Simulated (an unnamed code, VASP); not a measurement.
**One calculation of HgTe, two programs**

```
CELL_PARAMETERS angstrom
0.00822 3.28916 3.28916
3.28916 0.00822 3.28916
3.29738 3.29738 0.00000
ATOMIC_POSITIONS crystal
Hg 0.00053 0.00053 0.99947
Te 0.24947 0.24947 0.25053
```

Change from the starting cell: shear_xy strain +0.5%.

Alike in both runs: task single point; functional r2SCAN; k mesh 6 × 6 × 6; occupations fermi-dirac, width 0.02 eV; no spin polarisation.

|  | VASP | unnamed code |
| --- | --- | --- |
| version | VASP 6.6.1 | unnamed code |
| potentials or method | VASP PAW PBE potentials, release 64 (Hg, Te) | plane waves, PAW |
| plane-wave cutoff (eV) | 520 | 500 |
| valence electrons in the cell | 18 | 36 |

```tsv
	VASP	unnamed code	unnamed code less VASP
pressure (GPa)	0.0	0.0	-0.06
traceless stress, the component that is largest in VASP (GPa)	-0.10	-0.09	+0.001
```

VASP's potentials were made for PBE, not for r2SCAN. With one functional, cell and mesh, what is left measures potentials, basis and numerics. VASP's potentials hold 18 valence electrons a cell and the unnamed code's 36, so a difference there can come from the potentials and not from the codes.

Spin-orbit coupling is off throughout.
